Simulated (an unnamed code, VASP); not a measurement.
# MoRu2: VASP beside the unnamed code

INCAR

```
SYSTEM = MoRu2
PREC = Accurate
ENCUT = 520
EDIFF = 1E-6
ISMEAR = 0
SIGMA = 0.1
LREAL = .False.
LASPH = .True.
NELM = 150
ALGO = Normal
ISIF = 2
LWAVE = .False.
LCHARG = .False.
ISPIN = 2
MAGMOM = 1 1 1 1 1 1
LORBIT = 11
LMAXMIX = 4
GGA = PE
NBANDS = 55
```

Contents of KPOINTS:

```
Automatic mesh
0
Gamma
  6 6 2
  0 0 0
```

POSCAR

```
MoRu2
1.0
    2.7559681421      0.0000000000      0.0000000000
   -1.3779840710      2.3867384230      0.0000000000
    0.0000000000      0.0000000000     13.1830963734
Mo Ru
2 4
Direct
    0.6666666667      0.3333333333      0.2500000000
    0.3333333333      0.6666666667      0.7500000000
    0.6666666667      0.3333333333      0.9172646648
    0.6666666667      0.3333333333      0.5827353352
    0.3333333333      0.6666666667      0.0827353352
    0.3333333333      0.6666666667      0.4172646648
```

Input for the unnamed code:

```yaml
crystal:
  lattice:
    - [2.7559681421, 0.0, 0.0]
    - [-1.377984071, 2.386738423, 0.0]
    - [0.0, 0.0, 13.1830963734]
  atoms:
    - { symbol: Mo, position: [0.6666666667, 0.3333333333, 0.25], spin: 1.0 }
    - { symbol: Mo, position: [0.3333333333, 0.6666666667, 0.75], spin: 1.0 }
    - { symbol: Ru, position: [0.6666666667, 0.3333333333, 0.9172646648], spin: 1.0 }
    - { symbol: Ru, position: [0.6666666667, 0.3333333333, 0.5827353352], spin: 1.0 }
    - { symbol: Ru, position: [0.3333333333, 0.6666666667, 0.0827353352], spin: 1.0 }
    - { symbol: Ru, position: [0.3333333333, 0.6666666667, 0.4172646648], spin: 1.0 }
basis:
  ecutwfc: 420
kpoints:
  mp_grid: { grid: [6, 6, 2] }
hamiltonian:
  xc: pbe
scf:
  occupations: { method: gaussian, width: 0.1 }
  lower_state_search: "off"
output:
  forces: true
  stress: true
  eigenvalues: true
  populations: true
magnetization:
  spin_polarized: true
```

Alike in both runs: task single point; functional PBE; k mesh 6 × 6 × 2; occupations gaussian, width 0.1 eV; collinear spin.

```csv
,VASP,unnamed code
version,VASP 6.6.1,unnamed code
potentials or method,"VASP PAW PBE potentials, release 64 (Mo_sv, Ru_pv)","scalar-relativistic, plane waves, PAW"
plane-wave cutoff (eV),520,420
valence electrons in the cell,84,92
```

|  | VASP | unnamed code | unnamed code less VASP |
| --- | --- | --- | --- |
| gap on the k mesh at the Fermi level (eV) | none | none | - |
| pressure (GPa) | 0.2 | 0.0 | -0.17 |
| rms of the force components (eV/Å) | 0.012 | 0.005 | -0.0070 |
| net moment per atom (μB) | 0.00 | 0.00 | 0.000 |

Atom by atom the forces differ by 0.007 eV/Å (rms over components). A gap of «none» marks a metal or a gap that the smearing closes. With one functional, cell and mesh, what is left measures potentials, basis and numerics. VASP's potentials hold 84 valence electrons a cell and the unnamed code's 92, so a difference there can come from the potentials and not from the codes. The unnamed code's warnings: seeded moment not kept.

The k mesh is coarse, so the values compare programs but aren't converged.

Time and hardware:

|  | VASP | unnamed code |
| --- | --- | --- |
| wall time | not given | 9.3 s |
| run on | 1 core | 1 thread |
| processor | Intel Xeon 6975P-C (Granite Rapids) | AMD EPYC 7R13 (Zen 3) |
| launch command | `mpirun -np 1 vasp_std > vasp.out` | `dft run input.yaml --threads 1 --pin off --max-ram 2560MiB --backend cpu --events-out ev --progress --plain --runs-dir out` |

Each run was timed once on a host shared with other jobs, which can slow it. A time includes anything else that the run computed. The unnamed code was a development build. These times show the scale of the cost.
